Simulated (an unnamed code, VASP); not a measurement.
# Two plane-wave programs on Se

```
CELL_PARAMETERS angstrom
2.43145 0.00000 0.00000
-0.81048 2.29240 0.00000
-0.81048 -1.14620 1.98527
ATOMIC_POSITIONS crystal
Se 0.00000 0.00000 0.00000
```

Alike in both runs: task relaxation of cell and atoms; functional revPBE; dispersion D3(BJ); k mesh 19 × 19 × 19; occupations methfessel-paxton of order 1, width 0.05 eV; no spin polarisation.

|  | VASP | unnamed code |
| --- | --- | --- |
| version | VASP 6.6.1 | unnamed code |
| potentials or method | VASP PAW PBE potentials, release 64 (Se), cutoff 500 eV | plane waves, PAW |
| valence electrons in the cell | 6 | 16 |

The unnamed code gave:

```
relaxed volume (Å³/atom)                                                      : 19.03
relaxed length of the cell vector where the two differ most in proportion (Å) : 2.913
```

Which values does VASP return?

Relaxed volume (Å³/atom): 19.02; relaxed length of the cell vector where the two differ most in proportion (Å): 2.912.

VASP's potentials were made for PBE, not for revPBE. VASP's potentials hold 6 valence electrons a cell and the unnamed code's 16, so a difference there can come from the potentials and not from the codes.

Noted on VASP's run: the volume moved by over 15 %.
